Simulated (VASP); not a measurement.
## ZrC: single point with PBE

The system is ZrC.

```
Zr C
1.0
     3.31277    0.00000    0.00000
    -1.65639    2.86895    0.00000
     0.00000    0.00000   11.37342
Zr C
4 4
Direct
  0.66667 0.33333 0.88111
  0.33333 0.66667 0.11889
  0.33333 0.66667 0.38111
  0.66667 0.33333 0.61889
  0.00000 0.00000 0.00000
  0.00000 0.00000 0.50000
  0.66667 0.33333 0.25000
  0.33333 0.66667 0.75000
```

The cell was generated, and may not be a known phase.

- Program: VASP 6.6.1
- Task: single point
- Functional: PBE
- Potentials or basis: VASP PAW PBE potentials, release 64 (Zr_sv, C)
- Cutoff: 520 eV
- k mesh: 6 × 6 × 2
- Occupations: gaussian, width 0.1 eV
- Spin: collinear spin
- Starting moments: [1.0, 1.0, 1.0, 1.0, 0.0, 0.0, 0.0, 0.0] μB
- Dipole correction: no
- Further INCAR settings: ALGO = Normal; EDIFF = 1e-06; NBANDS = 46

```yaml
Pressure: -0.1 GPa
Largest_force: 0.032 eV/Å
Band_gap_on_the_k_mesh: zero (filled and empty bands overlap)
Net_moment: 0.00 μB per cell
Valence_electrons_inside_the_program's_atomic_spheres: Zr 9.81; C 2.37, 2.30 (each value once)
```

Forces in eV/Å, atoms in the order of the input:
```
Zr   0.000  0.000 -0.032
Zr   0.000  0.000  0.032
Zr   0.000  0.000 -0.032
Zr   0.000  0.000  0.032
C    0.000  0.000  0.000
C    0.000  0.000  0.000
C    0.000  0.000  0.000
C    0.000  0.000  0.000
```

Stress tensor (GPa, compression positive):
```
-0.10  0.00  0.00
 0.00 -0.10  0.00
 0.00  0.00 -0.02
```

Levels at points of the mesh, in eV from the Fermi level:
Spin up:
| k point | band 29 | band 30 | band 31 | band 32 | band 33 | band 34 | band 35 | band 36 |
| --- | --- | --- | --- | --- | --- | --- | --- | --- |
| (0.00, 0.00, 0.00) | -0.77 | 0.04 | 0.96 | 1.39 | 1.39 | 1.68 | 1.68 | 1.76 |
| (0.50, 0.00, 0.00) | -1.03 | -0.99 | -0.95 | -0.50 | 0.48 | 0.50 | 1.92 | 3.87 |
| (0.00, 0.00, 0.50) | 0.13 | 0.13 | 0.13 | 0.13 | 1.70 | 1.70 | 1.92 | 1.92 |
| (0.50, 0.00, 0.50) | -1.06 | -1.06 | -0.13 | -0.13 | -0.09 | -0.09 | 2.88 | 2.88 |
Spin down:
```csv
k point,band 28,band 29,band 30,band 31,band 32,band 33,band 34,band 35,band 36,band 37
"(0.00, 0.00, 0.00)",-0.77,-0.77,0.04,0.96,1.39,1.39,1.68,1.68,1.76,1.76
"(0.50, 0.00, 0.00)",-1.68,-1.03,-0.99,-0.95,-0.50,0.48,0.50,1.92,3.87,4.63
"(0.00, 0.00, 0.50)",-0.92,0.13,0.13,0.13,0.13,1.70,1.70,1.92,1.92,1.92
"(0.50, 0.00, 0.50)",-2.22,-1.06,-1.06,-0.13,-0.13,-0.09,-0.09,2.88,2.88,4.86
```

It took 4 min on 1 thread of Intel(R) Xeon(R) Platinum 8488C (Sapphire Rapids), on a shared host, peak memory 0.35 GiB.

Caveat: the k points lie up to 0.37 Å⁻¹ apart, too coarse for converged energies and pressures of a metal.
